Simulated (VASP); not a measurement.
# SiO2 in VASP: notebook

The runs below take SiO2 through single point, with r2SCAN.

Program: VASP 6.6.1. These are calculated values, not measurements. Logs are shortened: lines on timing, memory, paths and dates and some standing lists are left out, and cuts for length are marked.

**1. The cell of the first run**

The typed cell holds 9 atoms: a = 4.933 Å, b = 4.933 Å, c = 5.434 Å, α = 90.00°, β = 90.00°, γ = 120.00°.

**2. Single point, r2SCAN**

POSCAR reads:

```
SiO2
1.0
    4.9326657900      0.0000000000      0.0000000000
   -2.4663328900      4.2718105900      0.0000000000
    0.0000000000      0.0000000000      5.4338484300
Si O
3 6
Direct
    0.4677000000      0.0000000000      0.6667000000
    0.0000000000      0.4677000000      0.3333700000
    0.5323000000      0.5323000000      0.0000300000
    0.4132000000      0.2708000000      0.7836000000
    0.7292000000      0.1424000000      0.4502700000
    0.8576000000      0.5868000000      0.1169300000
    0.2708000000      0.4132000000      0.2164000000
    0.1424000000      0.7292000000      0.5497300000
    0.5868000000      0.8576000000      0.8830700000
```

INCAR.step1 reads:

```
ALGO = Normal
EDIFF = 1E-5
ENCUT = 660
GGA = PE
GGA_COMPAT = F
ISMEAR = 1
LASPH = T
LCHARG = F
LREAL = F
LWAVE = T
NBANDS = 34
NELM = 120
PREC = Accurate
SIGMA = 0.0464
```

INCAR.step2 reads:

```
ALGO = Normal
EDIFF = 1E-6
ENCUT = 660
GGA_COMPAT = F
ISIF = 2
ISMEAR = 1
ISTART = 1
LASPH = T
LCHARG = F
LMIXTAU = T
LREAL = F
LWAVE = F
METAGGA = R2SCAN
NBANDS = 34
NELM = 120
PREC = Accurate
SIGMA = 0.0464
```

KPOINTS reads:

```
k-points
0
Gamma
  4 4 4
```

Potentials or basis: VASP PAW PBE potentials, release 64 (Si, O).

Started as:

```sh
cat potpaw_PBE.64/Si/POTCAR potpaw_PBE.64/O/POTCAR > POTCAR
cp INCAR.step1 INCAR
mpirun -np 1 vasp_std > vasp.out
cp INCAR.step2 INCAR
mpirun -np 1 vasp_std > vasp.out
```

OUTCAR:

```text
EDIFF = 1E-6
   ENCUT = 660
   ISIF = 2
   ISMEAR = 1
   ISTART = 1
   LASPH = T
   LREAL = F
   METAGGA = R2SCAN
   NELM = 120
   PREC = Accurate

 ion  position               nearest neighbor table
   1  0.468  0.000  0.667-   4 1.62   8 1.62   9 1.62   5 1.62   3 3.07   2 3.07   3 3.07   2 3.07

   2  0.000  0.468  0.333-   5 1.62   7 1.62   8 1.62   6 1.62   1 3.07   1 3.07   3 3.07   3 3.07

   3  0.532  0.532  0.000-   6 1.62   9 1.62   7 1.62   4 1.62   1 3.07   1 3.07   2 3.07   2 3.07

   4  0.413  0.271  0.784-   1 1.62   3 1.62
   5  0.729  0.142  0.450-   2 1.62   1 1.62
   6  0.858  0.587  0.117-   3 1.62   2 1.62
   7  0.271  0.413  0.216-   2 1.62   3 1.62
   8  0.142  0.729  0.550-   1 1.62   2 1.62
   9  0.587  0.858  0.883-   3 1.62   1 1.62

  LATTYP: Found a hexagonal cell.
 ALAT       =     4.9326657900
 C/A-ratio  =     1.1016048241

  Lattice vectors:

 A1 = (   4.9326657900,   0.0000000000,   0.0000000000)
 A2 = (  -2.4663328900,   4.2718105900,   0.0000000000)
 A3 = (   0.0000000000,   0.0000000000,   5.4338484300)

Analysis of symmetry for initial positions (statically):
=====================================================================
 Subroutine PRICEL returns:
 Original cell was already a primitive cell.

 Routine SETGRP: Setting up the symmetry group for a
 hexagonal supercell.

 Subroutine GETGRP returns: Found  1 space group operations
 (whereof  1 operations were pure point group operations)
 out of a pool of 24 trial point group operations.

The static configuration has the point symmetry C_1 .

Analysis of symmetry for dynamics (positions and initial velocities):
=====================================================================
 Subroutine PRICEL returns:
 Original cell was already a primitive cell.

 Routine SETGRP: Setting up the symmetry group for a
 hexagonal supercell.

 Subroutine GETGRP returns: Found  1 space group operations
 (whereof  1 operations were pure point group operations)
 out of a pool of 24 trial point group operations.

The dynamic configuration has the point symmetry C_1 .

 Subroutine INISYM returns: Found  1 space group operations
 (whereof  1 operations are pure point group operations),
 and found     1 'primitive' translations

----------------------------------------------------------------------------------------

                                     Primitive cell

  volume of cell :     114.4989

  direct lattice vectors                    reciprocal lattice vectors
     4.932665790  0.000000000  0.000000000     0.202730135  0.117046388  0.000000000
    -2.466332890  4.271810590  0.000000000     0.000000000  0.234092776  0.000000000
     0.000000000  0.000000000  5.433848430     0.000000000  0.000000000  0.184031633

  length of vectors
     4.932665790  4.932662936  5.433848430     0.234092641  0.234092776  0.184031633

  position of ions in fractional coordinates (direct lattice)
     0.467700000  0.000000000  0.666700000
     0.000000000  0.467700000  0.333370000
     0.532300000  0.532300000  0.000030000
     0.413200000  0.270800000  0.783600000
     0.729200000  0.142400000  0.450270000
     0.857600000  0.586800000  0.116930000
     0.270800000  0.413200000  0.216400000
     0.142400000  0.729200000  0.549730000
     0.586800000  0.857600000  0.883070000

  ion indices of the primitive-cell ions
   primitive index   ion index
                 1           1
                 2           2
                 3           3
                 4           4
                 5           5
                 6           6
                 7           7
                 8           8
                 9           9

----------------------------------------------------------------------------------------

 KPOINTS: k-points

Automatic generation of k-mesh.
 Grid dimensions read from file:
 generate k-points for:    4    4    4

 Generating k-lattice:

  Cartesian coordinates                     Fractional coordinates (reciprocal lattice)
     0.050682534  0.029261597  0.000000000     0.250000000  0.000000000  0.000000000
     0.000000000  0.058523194  0.000000000     0.000000000  0.250000000  0.000000000
     0.000000000  0.000000000  0.046007908     0.000000000  0.000000000  0.250000000

  Length of vectors
     0.058523160  0.058523194  0.046007908

  Shift w.r.t. Gamma in fractional coordinates (k-lattice)
     0.000000000  0.000000000  0.000000000

 Subroutine IBZKPT returns following result:
 ===========================================

 Found     36 irreducible k-points:

 Following reciprocal coordinates:
            Coordinates               Weight
  0.000000  0.000000  0.000000      1.000000
  0.250000  0.000000  0.000000      2.000000
  0.000000  0.250000  0.000000      2.000000
 -0.250000  0.250000  0.000000      2.000000
  0.500000  0.000000  0.000000      1.000000
  0.000000  0.500000  0.000000      1.000000
[... 16 lines left out ...]
  0.500000  0.250000  0.250000      2.000000
 -0.250000 -0.250000  0.250000      2.000000
 [... further k-points ...]
   k-points           NKPTS =     36   k-points in BZ     NKDIM =     36   number of bands    NBANDS=     34
   number of dos      NEDOS =    301   number of ions     NIONS =      9
   total plane-waves  NPLWV =  84672
   dimension x,y,z NGX =    42 NGY =   42 NGZ =   48
   dimension x,y,z NGXF=    84 NGYF=   84 NGZF=   96
   ions per type =               3   6
   NGX,Y,Z   is equivalent  to a cutoff of  14.16, 14.16, 14.69 a.u.
   NGXF,Y,Z  is equivalent  to a cutoff of  28.31, 28.31, 29.37 a.u.
 SYSTEM =  unknown system
   PREC   = accura    normal or accurate (medium, high low for compatibility)
   ISTART =      1    job   : 0-new  1-cont  2-samecut
   ICHARG =      0    charge: 1-file 2-atom 10-const
   ISPIN  =      1    spin polarized calculation?
   LNONCOLLINEAR =      F non collinear calculations
   LSORBIT =      F    spin-orbit coupling
   LASPH  =      T    aspherical Exc in radial PAW
   ENCUT  =  660.0 eV  48.51 Ry    6.96 a.u.  10.33 10.33 11.38*2*pi/ulx,y,z
   NELM   =    120;   NELMIN=  2; NELMDL=  0     # of ELM steps
   EDIFF  = 0.1E-05   stopping-criterion for ELM
   LREAL  =      F    real-space projection
   EDIFFG = 0.1E-04   stopping-criterion for IOM
   NSW    =      0    number of steps for IOM
   IBRION =     -1    ionic relax: 0-MD 1-quasi-New 2-CG
   NFREE  =      0    steps in history (QN), initial steepest desc. (CG)
   ISIF   =      2    stress and relaxation
   ISYM   =      2    0-nonsym 1-usesym 2-fastsym
   POTIM  = 0.5000    time-step for ionic-motion
   TEBEG  =    0.0;   TEEND  =   0.0 temperature during run
   PSTRESS=    0.0 pullay stress
   NELECT =      48.0000    total number of electrons
   NUPDOWN=      -1.0000    fix difference up-down
   EMIN   =  10.00;   EMAX   =-10.00  energy-range for DOS
   EFERMI =   0.00;   METHOD = LEGACY
   ISMEAR =     1;   SIGMA  =   0.05  broadening in eV -4-tet -1-fermi 0-gaus
   EFERMI_NEDOS =   21; number of points for ismear=-14 and -15
   IALGO  =     38    algorithm
   IMIX   =      4    mixing-type and parameters
     AMIX     =   0.40;   BMIX     =  1.00
     AMIX_MAG =   1.60;   BMIX_MAG =  1.00
  volume/ion in A,a.u.               =      12.72        85.85
  Fermi-wavevector in a.u.,A,eV,Ry     =   1.225241  2.315370 20.425276  1.501215
  Thomas-Fermi vector in A             =   2.360286
   LORBIT       =      0    0 simple, 1 ext, 2 COOP (PROOUT), +10 PAW based schemes
   METAGGA = R2SCAN    functional components
   LHFCALC =     F    Hartree Fock is set to
   AEXX    =    0.0000 exact exchange contribution
   IVDW    =     0    specifies the selected vdW correction
   LEPSILON=     F    determine dielectric tensor
   LRPA    =     F    only Hartree local field effects (RPA)
 non-spin polarized calculation
 Methfessel and Paxton  Order N= 1 SIGMA  =   0.05
  energy-cutoff  :      660.00
  volume of cell :      114.50
 maximum number of plane-waves:      4445
 NGX is ok and might be reduce to    42
   NGX = 21   NGY = 21   NGZ = 23

 number of electron      48.0000002 magnetization

 Free energy of the ion-electron system (eV)
  ---------------------------------------------------
  ext. energy  EPLUGINS =         0.00000000
  ---------------------------------------------------
  free energy    TOTEN  =       -89.46912475 eV

  energy without entropy =      -89.46982705  energy(sigma->0) =      -89.46935885

 E-fermi :   0.5537     XC(G=0):  -9.6705

 val. band max:        0.5199364949   @ k =   0.2500   0.2500   0.0000
 cond. band min:       7.0737830871   @ k =   0.0000   0.0000   0.0000
 fundamental gap:      6.5538465922
 Fermi energy:         0.5536749949

 k-point     1 :       0.0000    0.0000    0.0000
  band No.  band energies     occupation
      1     -19.7790      2.00000
      2     -18.2978      2.00000
      3     -18.2975      2.00000
      4     -17.6821      2.00000
      5     -17.6556      2.00000
      6     -17.6554      2.00000
[... 26 lines left out ...]
     33      14.0035      0.00000
     34      14.0036      0.00000

 k-point     2 :       0.2500    0.0000    0.0000
  band No.  band energies     occupation
      1     -19.6036      2.00000
      2     -18.4905      2.00000
      3     -18.2731      2.00000
      4     -17.7285      2.00000
      5     -17.6862      2.00000
      6     -17.6638      2.00000
[... 26 lines left out ...]
     33      13.7848      0.00000
     34      13.9169      0.00000

 k-point     3 :       0.0000    0.2500    0.0000
  band No.  band energies     occupation
      1     -19.6036      2.00000
      2     -18.4905      2.00000
      3     -18.2732      2.00000
      4     -17.7286      2.00000
      5     -17.6861      2.00000
      6     -17.6637      2.00000
[... 26 lines left out ...]
     33      13.7848      0.00000
     34      13.9169      0.00000
[... 704 lines left out ...]
 k-point    23 :       0.5000    0.2500    0.2500
  band No.  band energies     occupation
      1     -19.2672      2.00000
      2     -18.8178      2.00000
      3     -18.2995      2.00000
      4     -17.7457      2.00000
      5     -17.7265      2.00000
      6     -17.6778      2.00000
[... 26 lines left out ...]
     33      13.1369      0.00000
     34      13.4058      0.00000

 k-point    24 :      -0.2500   -0.2500    0.2500
  band No.  band energies     occupation
      1     -19.2672      2.00000
      2     -18.8175      2.00000
      3     -18.3000      2.00000
      4     -17.7455      2.00000
      5     -17.7259      2.00000
      6     -17.6782      2.00000
[... 26 lines left out ...]
     33      13.1371      0.00000
     34      13.4054      0.00000

 [... further k-points ...]
[... 5 lines left out ...]
  --------------------------------------------------------------------------------------
  -------------------------------------------------------------------------------------
  Total       -1.7015631     -1.6994102     -1.7044722      0.0000946      0.0008732     -0.0006120
  in kB      -23.8098935    -23.7797669    -23.8506004      0.0013238      0.0122191     -0.0085639
  external PRESSURE =     -23.8134203 kB  Pullay stress =       0.0000000 kB

 VOLUME and BASIS-vectors are now :
 -----------------------------------------------------------------------------
  energy-cutoff  :      660.00
  volume of cell :      114.50
      direct lattice vectors                 reciprocal lattice vectors
     4.932665790  0.000000000  0.000000000     0.202730135  0.117046388  0.000000000
    -2.466332890  4.271810590  0.000000000     0.000000000  0.234092776  0.000000000
     0.000000000  0.000000000  5.433848430     0.000000000  0.000000000  0.184031633

 POSITION                                       TOTAL-FORCE (eV/Angst)
 -----------------------------------------------------------------------------------
      2.30701      0.00000      3.62275         0.011438      0.000014     -0.005825
     -1.15350      1.99793      1.81148        -0.006128      0.009583     -0.007671
      1.31283      2.27388      0.00016        -0.005529     -0.010275     -0.005253
      1.37029      1.15681      4.25796         0.119185     -0.020369      0.063902
      3.24569      0.60831      2.44670        -0.042032      0.113416      0.064019
      2.78301      2.50670      0.63538        -0.076582     -0.093483      0.064828
      0.31668      1.76511      1.17588        -0.083306      0.092159     -0.058077
     -1.09604      3.11500      2.98715         0.121550      0.026683     -0.057273
      0.77936      3.66350      4.79847        -0.038596     -0.117728     -0.058651
 -----------------------------------------------------------------------------------
    total drift:                               -0.000011     -0.000020      0.000003

  FREE ENERGIE OF THE ION-ELECTRON SYSTEM (eV)
  ---------------------------------------------------
  free  energy   TOTEN  =       -89.4691247520 eV

  energy  without entropy=      -89.4698270543  energy(sigma->0) =      -89.46935885
```

Run time: 7.4 min. Hardware: 1 thread of Oxide Virtual Turin-like, shared host; peak memory 0.35 GiB.

Results:

```
Free energy            : -89.4691 eV
Pressure               : -2.4 GPa
Largest force          : 0.137 eV/Å
Band gap on the k mesh : 6.55 eV (least direct gap 6.82 eV)
```

Forces in eV/Å, atoms in the order of the input:
```
Si   0.011  0.000 -0.006
Si  -0.006  0.010 -0.008
Si  -0.006 -0.010 -0.005
O    0.119 -0.020  0.064
O   -0.042  0.113  0.064
O   -0.077 -0.093  0.065
O   -0.083  0.092 -0.058
O    0.122  0.027 -0.057
O   -0.039 -0.118 -0.059
```

Levels at points of the mesh, in eV from the valence-band top:
| k point | band 21 | band 22 | band 23 | band 24 | band 25 | band 26 | band 27 | band 28 |
| --- | --- | --- | --- | --- | --- | --- | --- | --- |
| (0.00, 0.00, 0.00) | -0.98 | -0.71 | -0.27 | -0.27 | 6.55 | 10.04 | 10.04 | 10.57 |
| (0.50, 0.00, 0.00) | -1.00 | -0.74 | -0.24 | -0.02 | 8.92 | 9.65 | 10.43 | 10.46 |
| (0.00, 0.50, 0.00) | -1.00 | -0.74 | -0.24 | -0.01 | 8.92 | 9.65 | 10.43 | 10.46 |
| (0.50, 0.50, 0.00) | -1.00 | -0.74 | -0.24 | -0.02 | 8.92 | 9.65 | 10.43 | 10.46 |
| (0.00, 0.00, 0.50) | -1.18 | -0.21 | -0.21 | -0.06 | 8.55 | 8.55 | 9.76 | 10.55 |
| (0.50, 0.00, 0.50) | -0.85 | -0.82 | -0.57 | -0.16 | 9.66 | 10.13 | 10.32 | 10.51 |
| (0.00, 0.50, 0.50) | -0.85 | -0.82 | -0.57 | -0.16 | 9.66 | 10.13 | 10.32 | 10.51 |
| (0.50, 0.50, 0.50) | -0.85 | -0.82 | -0.57 | -0.16 | 9.66 | 10.13 | 10.32 | 10.51 |

Caveat: the PAW data sets were made with another functional, which shifts forces and pressure a little. r2SCAN opens gaps a little over a GGA but as a rule still falls short of measured ones.

(Part 1 of 2 ends here.)
